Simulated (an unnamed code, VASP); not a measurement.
Ti14Sn: VASP beside the unnamed code

```
Ti Sn
1.0
     5.87871    0.00000    0.00000
    -2.93936    5.09112    0.00000
     0.00000    0.00000    9.29704
Ti Sn
14 1
Direct
  0.16261 0.33338 0.11900
  0.33621 0.15682 0.87633
  0.17165 0.82695 0.12170
  0.33777 0.66914 0.38232
  0.14767 0.81862 0.62784
  0.33431 0.65863 0.87113
  0.66611 0.32442 0.12062
  0.82666 0.16383 0.38026
  0.66545 0.35376 0.62750
  0.84040 0.16930 0.87002
  0.66356 0.83791 0.11606
  0.82819 0.66634 0.36907
  0.67904 0.83406 0.62683
  0.83558 0.66375 0.87661
  0.32344 0.16804 0.37945
```

Alike in both runs: functional PBE; k mesh 4 × 4 × 2; occupations methfessel-paxton of order 1, width 0.1 eV; no spin polarisation.

The unnamed code relaxed the structure, and its values are those at the end. VASP's run is a single point on that final structure, the one shown.

|  | VASP | unnamed code |
| --- | --- | --- |
| version | VASP 6.6.1 | unnamed code |
| potentials or method | VASP PAW PBE potentials, release 64 (Ti_sv, Sn_d), cutoff 400 eV | plane-wave PAW DFT |
| valence electrons in the cell | 182 | 182 |

```tsv
	VASP	unnamed code	unnamed code less VASP
rms of the force components (eV/Å)	0.007	0.007	-0.0003
```

With one functional, cell and mesh, what is left measures potentials, basis and numerics.

Time and hardware:

|  | VASP | unnamed code |
| --- | --- | --- |
| wall time | not given | 33 s |
| run on | 1 core | 8 threads |
| processor | Intel Xeon 6975P-C (Granite Rapids) | Intel Xeon 6975P-C (Granite Rapids) |
| launch command | `mpirun -np 1 vasp_std > vasp.out` | `dft run input.yaml --threads 8 --pin off --max-ram 19783MiB --backend cpu --events-out ev --progress --plain --runs-dir out` |

Each time is that of a single run on a host shared with other jobs, which can slow it. The unnamed code's time covers its whole relaxation, of 7 steps. The unnamed code was a development build.
